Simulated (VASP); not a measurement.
## BaTiO3: single point with PBE

BaTiO3:

```xyz
5
Lattice="4.0195 0.0000 0.0000 0.0000 4.0195 0.0000 0.0000 0.0000 4.0195" Properties=species:S:1:pos:R:3 pbc="T T T"
Ba    0.0000    0.0000    0.0000
Ti    2.0097    2.0097    2.0097
O     2.0097    2.0097    0.0000
O     0.0000    2.0097    2.0097
O     2.0097    0.0000    2.0097
```

* Program: VASP 6.6.1
* Task: single point
* Functional: PBE
* Potentials or basis: VASP PAW PBE potentials, release 64 (Ba_sv, Ti_sv, O)
* Cutoff: 600 eV
* k mesh: 8 × 8 × 8
* Occupations: gaussian, width 0.02 eV
* Spin: no spin polarisation
* Dipole correction: no
* Further INCAR settings: ALGO = Normal; EDIFF = 1e-06; NBANDS = 28

```
Pressure               : 1.5 GPa
Band gap on the k mesh : 1.72 eV (least direct gap 1.88 eV)
```

Levels at points of the mesh, in eV from the valence-band top:
| k point | band 18 | band 19 | band 20 | band 21 | band 22 | band 23 |
| --- | --- | --- | --- | --- | --- | --- |
| (0.00, 0.00, 0.00) | -0.16 | -0.16 | -0.16 | 1.72 | 1.72 | 1.72 |
| (0.50, 0.00, 0.00) | -1.81 | -0.72 | -0.72 | 1.87 | 3.42 | 3.42 |
| (0.50, 0.50, 0.00) | -0.88 | -0.88 | -0.09 | 3.43 | 3.43 | 3.84 |
| (0.50, 0.50, 0.50) | 0.00 | 0.00 | 0.00 | 4.08 | 4.08 | 4.08 |

Wall time 81 s on 1 thread of Intel Xeon 8481C, with other jobs on the host, peak memory 0.23 GiB.

Caveat: spin-orbit coupling is left out, which moves the levels of the heavy elements. A k mesh can miss the band edges.
